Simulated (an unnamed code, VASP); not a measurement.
MgO: VASP beside the unnamed code

The input POSCAR:

```
MgO
1.0
    0.0000000000      2.2007597060      2.2007597060
    2.2007597060      0.0000000000      2.2007597060
    2.2007597060      2.2007597060      0.0000000000
Mg O
1 1
Direct
    0.0000000000      0.0000000000      0.0000000000
    0.5000000000      0.5000000000      0.5000000000
```

Contents of INCAR.step1:

```
SYSTEM = MgO
ALGO = Normal ; EDIFF = 1E-5
ENCUT = 520 ; GGA = PE
ISIF = 2 ; ISMEAR = 0
LASPH = .True. ; LCHARG = .False.
LREAL = .False. ; LWAVE = .True.
NBANDS = 11 ; NELM = 80
PREC = Accurate ; SIGMA = 0.01
```

Contents of INCAR.step2:

```
SYSTEM = MgO
ALGO = Normal ; EDIFF = 1E-6
ENCUT = 520 ; GGA = PE
HFSCREEN = 0.2079 ; ISIF = 2
ISMEAR = 0 ; ISTART = 1
LASPH = .True. ; LCHARG = .False.
LHFCALC = .True. ; LREAL = .False.
LWAVE = .False. ; NBANDS = 11
NELM = 80 ; PREC = Accurate
PRECFOCK = Normal ; SIGMA = 0.01
```

The input KPOINTS:

```
k-points
0
Gamma
  8 8 8
  0 0 0
```

Input for the unnamed code:

```yaml
crystal:
  lattice:
    - [0.0, 2.200759706, 2.200759706]
    - [2.200759706, 0.0, 2.200759706]
    - [2.200759706, 2.200759706, 0.0]
  atoms:
    - { symbol: Mg, position: [0.0, 0.0, 0.0] }
    - { symbol: O, position: [0.5, 0.5, 0.5] }
kpoints:
  mp_grid: { grid: [8, 8, 8] }
  band_path:
    path:
      - [0.0, 0.0, 0.0]
      - [0.5, 0.0, 0.5]
      - [0.625, 0.25, 0.625]
      - [0.375, 0.375, 0.75]
      - [0.5, 0.5, 0.5]
      - [0.5, 0.25, 0.75]
    npoints: 1
hamiltonian:
  xc: hse06
scf:
  occupations: { method: fixed }
  n_extra_bands: 4
output:
  forces: true
  stress: true
  eigenvalues: true
```

Change from the starting cell: hydrostatic strain +4.7%.

Alike in both runs: task single point; functional HSE06; k mesh 8 × 8 × 8; no spin polarisation.

```csv
,VASP,unnamed code
version,VASP 6.6.1,unnamed code
potentials or method,"VASP PAW PBE potentials, release 64 (Mg, O)","plane waves, PAW"
plane-wave cutoff (eV),520,420
occupations,"gaussian, width 0.01 eV",fixed
valence electrons in the cell,8,16
```

VASP gave:

| Quantity | Value |
| --- | --- |
| gap on the k mesh at the Fermi level (eV) | 5.14 |
| pressure (GPa) | -18.0 |

Task: Estimate the unnamed code's values.

Result: gap on the k mesh at the Fermi level (eV): 5.18; pressure (GPa): -17.5.

VASP's potentials hold 8 valence electrons a cell and the unnamed code's 16, so a difference there can come from the potentials and not from the codes. The unnamed code's warnings: stress exchange threshold loose, stress scf threshold loose.

Cost of the runs:

|  | VASP | unnamed code |
| --- | --- | --- |
| wall time | not given | 15 s |
| run on | 1 core | 4 threads |
| processor | Intel Xeon Platinum 8259CL (Skylake/Cascade Lake) | Arm Neoverse V1 |
| launch command | `mpirun -np 1 vasp_std > vasp.out` | `dft run input.yaml --threads 4 --pin off --max-ram 5529MiB --backend cpu --events-out ev --progress --plain --runs-dir out` |

Each time is that of a single run on a shared host, so it is rough. A time includes anything else that the run computed. The unnamed code was a development build.
